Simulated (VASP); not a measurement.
Write the native input for VASP 6.6.1 that does the following.

| Quantity | Value |
| --- | --- |
| Task | single point |
| Functional | PBEsol |
| Potentials or basis | VASP PAW PBE potentials, release 64 (Pa, S) |
| Cutoff | 500 eV |
| k mesh | 10 × 10 × 10 |
| Occupations | gaussian, width 0.05 eV |
| Spin | collinear spin |
| Starting moments | [0.05, 0.0] μB |
| Dipole correction | no |
| Further INCAR settings | ALGO = Normal; EDIFF = 1e-06; NBANDS = 20 |

The structure of PaS lies in POSCAR:

```
PaS
1.0
    0.0000000000      2.7187397925      2.7187397925
    2.7187397925      0.0000000000      2.7187397925
    2.7187397925      2.7187397925      0.0000000000
Pa S
1 1
Direct
    0.5000000000      0.5000000000      0.5000000000
    0.0000000000      0.0000000000      0.0000000000
```

One way to write it, as run:

INCAR

```
SYSTEM = PaS
PREC = Accurate
ENCUT = 500
EDIFF = 1E-6
ISMEAR = 0
SIGMA = 0.05
LREAL = .False.
LASPH = .True.
NELM = 200
ALGO = Normal
ISIF = 2
LWAVE = .False.
LCHARG = .False.
ISPIN = 2
MAGMOM = 0.05 0
LORBIT = 11
LMAXMIX = 6
GGA = PS
NBANDS = 20
GGA_COMPAT = .False.
```

KPOINTS

```
Automatic mesh
0
Gamma
  10 10 10
  0 0 0
```

Potentials or basis: VASP PAW PBE potentials, release 64 (Pa, S).

The run is started by

```sh
$ cat potpaw_PBE.64/Pa/POTCAR potpaw_PBE.64/S/POTCAR > POTCAR
$ mpirun -np 1 vasp_std > vasp.out
```

Results of the run:

```yaml
Pressure: 0.2 GPa
Net_moment: 0.00 μB per cell
Valence_electrons_inside_the_program's_atomic_spheres: Pa 10.82; S 3.75
```

Caveat: the PAW data sets were made with another functional, which shifts forces and pressure a little.

Wall time 2 min on 1 thread of Intel Xeon 8259CL, on a shared host, peak memory 0.22 GiB.
